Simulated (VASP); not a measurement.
# Ru (P6_3/mmc) in VASP: a series of runs, part 2 of 2

VASP 6.6.1. The steps go on from the part before.

### 3 Single point, PBE

This run uses another cell than the first one, of 13.76 Å³/atom.

File INCAR:

```
SYSTEM = Ru
ALGO = Normal ; EDIFF = 1E-6
ENCUT = 520 ; GGA = PE
ISIF = 2 ; ISMEAR = 0
LASPH = .True. ; LCHARG = .False.
LREAL = .False. ; LWAVE = .False.
NBANDS = 21 ; NELM = 100
PREC = Accurate ; SIGMA = 0.1
```

File KPOINTS:

```
k-points
0
Gamma
  18 18 10
  0 0 0
```

File POSCAR:

```
Ru
1.0
    2.7198133465      0.0000000000      0.0000000000
   -1.3599066732      2.3554274516      0.0000000000
    0.0000000000      0.0000000000      4.2965513414
Ru
2
Direct
    0.3333333333      0.6666666667      0.2500000000
    0.6666666667      0.3333333333      0.7500000000
```

Potentials or basis: VASP PAW PBE potentials, release 64 (Ru_pv).

On the command line:

```sh
> cat potpaw_PBE.64/Ru_pv/POTCAR > POTCAR
> mpirun -np 1 vasp_std > vasp.out
```

OUTCAR:

```text
SYSTEM = Ru
   EDIFF = 1E-6
   ENCUT = 520
   GGA = PE
   ISIF = 2
   ISMEAR = 0
   LASPH = .True.
   LREAL = .False.
   NELM = 100
   PREC = Accurate

 ion  position               nearest neighbor table
   1  0.333  0.667  0.250-   2 2.66   2 2.66   2 2.66   2 2.66   2 2.66   2 2.66
   2  0.667  0.333  0.750-   1 2.66   1 2.66   1 2.66   1 2.66   1 2.66   1 2.66

  LATTYP: Found a hexagonal cell.
 ALAT       =     2.7198133465
 C/A-ratio  =     1.5797228685

  Lattice vectors:

 A1 = (   2.7198133465,   0.0000000000,   0.0000000000)
 A2 = (  -1.3599066732,   2.3554274516,   0.0000000000)
 A3 = (   0.0000000000,   0.0000000000,   4.2965513414)

Analysis of symmetry for initial positions (statically):
=====================================================================
 Subroutine PRICEL returns:
 Original cell was already a primitive cell.

 Routine SETGRP: Setting up the symmetry group for a
 hexagonal supercell.

 Subroutine GETGRP returns: Found 24 space group operations
 (whereof 12 operations were pure point group operations)
 out of a pool of 24 trial point group operations.

The static configuration has the point symmetry D_3d.
 The point group associated with its full space group is D_6h.

Analysis of symmetry for dynamics (positions and initial velocities):
=====================================================================
 Subroutine PRICEL returns:
 Original cell was already a primitive cell.

 Routine SETGRP: Setting up the symmetry group for a
 hexagonal supercell.

 Subroutine GETGRP returns: Found 24 space group operations
 (whereof 12 operations were pure point group operations)
 out of a pool of 24 trial point group operations.

The dynamic configuration has the point symmetry D_3d.
 The point group associated with its full space group is D_6h.

 Subroutine INISYM returns: Found 24 space group operations
 (whereof 12 operations are pure point group operations),
 and found     1 'primitive' translations

----------------------------------------------------------------------------------------

                                     Primitive cell

  volume of cell :      27.5251

  direct lattice vectors                    reciprocal lattice vectors
     2.719813347  0.000000000  0.000000000     0.367672289  0.212275695  0.000000000
    -1.359906673  2.355427452  0.000000000     0.000000000  0.424551391  0.000000000
     0.000000000  0.000000000  4.296551341     0.000000000  0.000000000  0.232744804

  length of vectors
     2.719813347  2.719813346  4.296551341     0.424551391  0.424551391  0.232744804

  position of ions in fractional coordinates (direct lattice)
     0.333333333  0.666666667  0.250000000
     0.666666667  0.333333333  0.750000000

  ion indices of the primitive-cell ions
   primitive index   ion index
                 1           1
                 2           2

----------------------------------------------------------------------------------------

 KPOINTS: k-points

Automatic generation of k-mesh.
 Grid dimensions read from file:
 generate k-points for:   18   18   10

 Generating k-lattice:

  Cartesian coordinates                     Fractional coordinates (reciprocal lattice)
     0.020426238  0.011793094  0.000000000     0.055555556  0.000000000  0.000000000
     0.000000000  0.023586188  0.000000000     0.000000000  0.055555556  0.000000000
     0.000000000  0.000000000  0.023274480     0.000000000  0.000000000  0.100000000

  Length of vectors
     0.023586188  0.023586188  0.023274480

  Shift w.r.t. Gamma in fractional coordinates (k-lattice)
     0.000000000  0.000000000  0.000000000

 Subroutine IBZKPT returns following result:
 ===========================================

 Found    222 irreducible k-points:

 Following reciprocal coordinates:
            Coordinates               Weight
  0.000000  0.000000  0.000000      1.000000
  0.055556 -0.000000  0.000000      6.000000
  0.111111 -0.000000  0.000000      6.000000
  0.166667 -0.000000  0.000000      6.000000
  0.222222  0.000000  0.000000      6.000000
  0.277778  0.000000  0.000000      6.000000
[... 16 lines left out ...]
  0.333333  0.111111  0.000000     12.000000
  0.388889  0.111111  0.000000     12.000000
 [... further k-points ...]
   k-points           NKPTS =    222   k-points in BZ     NKDIM =    222   number of bands    NBANDS=     21
   number of dos      NEDOS =    301   number of ions     NIONS =      2
   total plane-waves  NPLWV =  12800
   dimension x,y,z NGX =    20 NGY =   20 NGZ =   32
   dimension x,y,z NGXF=    40 NGYF=   40 NGZF=   64
   ions per type =               2
   NGX,Y,Z   is equivalent  to a cutoff of  12.22, 12.22, 12.38 a.u.
   NGXF,Y,Z  is equivalent  to a cutoff of  24.45, 24.45, 24.76 a.u.
 SYSTEM =  Ru
   PREC   = accura    normal or accurate (medium, high low for compatibility)
   ISTART =      0    job   : 0-new  1-cont  2-samecut
   ICHARG =      2    charge: 1-file 2-atom 10-const
   ISPIN  =      1    spin polarized calculation?
   LNONCOLLINEAR =      F non collinear calculations
   LSORBIT =      F    spin-orbit coupling
   LASPH  =      T    aspherical Exc in radial PAW
   ENCUT  =  520.0 eV  38.22 Ry    6.18 a.u.   5.06  5.06  7.99*2*pi/ulx,y,z
   NELM   =    100;   NELMIN=  2; NELMDL= -5     # of ELM steps
   EDIFF  = 0.1E-05   stopping-criterion for ELM
   LREAL  =      F    real-space projection
   EDIFFG = 0.1E-04   stopping-criterion for IOM
   NSW    =      0    number of steps for IOM
   IBRION =     -1    ionic relax: 0-MD 1-quasi-New 2-CG
   NFREE  =      0    steps in history (QN), initial steepest desc. (CG)
   ISIF   =      2    stress and relaxation
   ISYM   =      2    0-nonsym 1-usesym 2-fastsym
   POTIM  = 0.5000    time-step for ionic-motion
   TEBEG  =    0.0;   TEEND  =   0.0 temperature during run
   PSTRESS=    0.0 pullay stress
   NELECT =      28.0000    total number of electrons
   NUPDOWN=      -1.0000    fix difference up-down
   EMIN   =  10.00;   EMAX   =-10.00  energy-range for DOS
   EFERMI =   0.00;   METHOD = LEGACY
   ISMEAR =     0;   SIGMA  =   0.10  broadening in eV -4-tet -1-fermi 0-gaus
   EFERMI_NEDOS =   21; number of points for ismear=-14 and -15
   IALGO  =     38    algorithm
   IMIX   =      4    mixing-type and parameters
     AMIX     =   0.40;   BMIX     =  1.00
     AMIX_MAG =   1.60;   BMIX_MAG =  1.00
  volume/ion in A,a.u.               =      13.76        92.87
  Fermi-wavevector in a.u.,A,eV,Ry     =   1.646460  3.111359 36.883096  2.710831
  Thomas-Fermi vector in A             =   2.736085
   LORBIT       =      0    0 simple, 1 ext, 2 COOP (PROOUT), +10 PAW based schemes
   GGA     = PE    functional components
   LHFCALC =     F    Hartree Fock is set to
   AEXX    =    0.0000 exact exchange contribution
   IVDW    =     0    specifies the selected vdW correction
   LEPSILON=     F    determine dielectric tensor
   LRPA    =     F    only Hartree local field effects (RPA)
 non-spin polarized calculation
 Gauss-broadening in eV      SIGMA  =   0.10
  energy-cutoff  :      520.00
  volume of cell :       27.53
 maximum number of plane-waves:       759
   NGX = 11   NGY = 11   NGZ = 15

 number of electron      28.0000013 magnetization

 Free energy of the ion-electron system (eV)
  ---------------------------------------------------
  ext. energy  EPLUGINS =         0.00000000
  ---------------------------------------------------
  free energy    TOTEN  =       -18.47174644 eV

  energy without entropy =      -18.46243438  energy(sigma->0) =      -18.46709041

 E-fermi :  12.5878     XC(G=0): -14.0351

 val. band max:       12.5852850853   @ k =   0.1667   0.1111   0.3000
 cond. band min:      12.5901282656   @ k =   0.4444   0.1111   0.5000
 fundamental gap:      0.0048431803
 Fermi energy:        12.5877807154

 k-point     1 :       0.0000    0.0000    0.0000
  band No.  band energies     occupation
      1     -31.0046      2.00000
      2     -30.1113      2.00000
      3     -30.1113      2.00000
      4     -29.9467      2.00000
      5     -29.9467      2.00000
      6     -29.9072      2.00000
[... 13 lines left out ...]
     20      23.0350      0.00000
     21      23.0486      0.00000

 k-point     2 :       0.0556   -0.0000    0.0000
  band No.  band energies     occupation
      1     -30.9945      2.00000
      2     -30.1326      2.00000
      3     -30.1186      2.00000
      4     -29.9691      2.00000
      5     -29.9496      2.00000
      6     -29.9119      2.00000
[... 520 lines left out ...]
 k-point    24 :       0.3889    0.1111    0.0000
  band No.  band energies     occupation
      1     -30.7757      2.00000
      2     -30.6001      2.00000
      3     -30.5453      2.00000
      4     -30.3661      2.00000
      5     -30.1863      2.00000
      6     -30.1108      2.00000
[... 13 lines left out ...]
     20      23.0342      0.00000
     21      23.6441      0.00000

 [... further k-points ...]
[... 5 lines left out ...]
  --------------------------------------------------------------------------------------
  -------------------------------------------------------------------------------------
  Total       -0.0082879     -0.0082879     -0.0061869     -0.0000000      0.0000000      0.0000000
  in kB       -0.4824184     -0.4824184     -0.3601238     -0.0000000      0.0000000      0.0000000
  external PRESSURE =      -0.4416535 kB  Pullay stress =       0.0000000 kB

 VOLUME and BASIS-vectors are now :
 -----------------------------------------------------------------------------
  energy-cutoff  :      520.00
  volume of cell :       27.53
      direct lattice vectors                 reciprocal lattice vectors
     2.719813347  0.000000000  0.000000000     0.367672289  0.212275695  0.000000000
    -1.359906673  2.355427452  0.000000000     0.000000000  0.424551391  0.000000000
     0.000000000  0.000000000  4.296551341     0.000000000  0.000000000  0.232744804

 POSITION                                       TOTAL-FORCE (eV/Angst)
 -----------------------------------------------------------------------------------
     -0.00000      1.57028      1.07414         0.000000     -0.000000      0.000000
      1.35991      0.78514      3.22241        -0.000000      0.000000      0.000000
 -----------------------------------------------------------------------------------
    total drift:                               -0.000000      0.000000     -0.000000

  FREE ENERGIE OF THE ION-ELECTRON SYSTEM (eV)
  ---------------------------------------------------
  free  energy   TOTEN  =       -18.4717464427 eV

  energy  without entropy=      -18.4624343831  energy(sigma->0) =      -18.46709041
```

Wall time 46 s (1 thread of Intel Xeon Platinum 8488C (Sapphire Rapids), shared host); peak memory 0.21 GiB.

Results:

| Property | Result |
| --- | --- |
| Free energy | -18.4717 eV |
| Pressure | 0.0 GPa |
| Band gap on the k mesh | zero (bands 14 and 15 overlap by 3.07 eV) |

Levels at points of the mesh, in eV from the Fermi level:
```tsv
k point	band 12	band 13	band 14	band 15	band 16	band 17
(0.00, 0.00, 0.00)	-1.86	-1.86	-1.37	-1.37	1.16	1.16
(0.50, 0.00, 0.00)	-1.77	-1.48	1.39	1.80	1.88	3.99
(0.00, 0.00, 0.50)	-2.70	-2.65	-2.65	0.54	0.54	0.54
(0.50, 0.00, 0.50)	-1.03	0.45	0.45	1.64	1.64	3.35
```

The gap in the log of VASP goes by the Fermi energy; the results here count the filled bands.